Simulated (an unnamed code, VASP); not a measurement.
**Co: VASP beside the unnamed code**

```xyz
1
Lattice="-1.3911 1.3911 1.3911 1.3911 -1.3911 1.3911 1.3911 1.3911 -1.3911" Properties=species:S:1:pos:R:3 pbc="T T T"
Co    0.0000    0.0000    0.0000
```

Alike in both runs: task single point; functional revPBE; k mesh 18 × 18 × 18; occupations fermi-dirac, width 0.1 eV; no spin polarisation.

|  | VASP | unnamed code |
| --- | --- | --- |
| version | VASP 6.6.1 | unnamed code |
| potentials or method | VASP PAW PBE potentials, release 64 (Co) | plane waves (420 eV) with PAW, scalar-relativistic |
| plane-wave cutoff (eV) | 600 | 420 |
| valence electrons in the cell | 9 | 17 |

```tsv
	VASP	unnamed code	unnamed code less VASP
pressure (GPa)	-0.6	0.0	+0.67
```

VASP's potentials were made for PBE, not for revPBE. VASP's potentials hold 9 valence electrons a cell and the unnamed code's 17, so a difference there can come from the potentials and not from the codes.

Cost of the runs:

- unnamed code: 0.83 s of wall time on 2 threads of an Arm Neoverse V2.

Each time is that of a single run on a shared host, so it is rough. A time includes anything else that the run computed. The unnamed code was a development build.
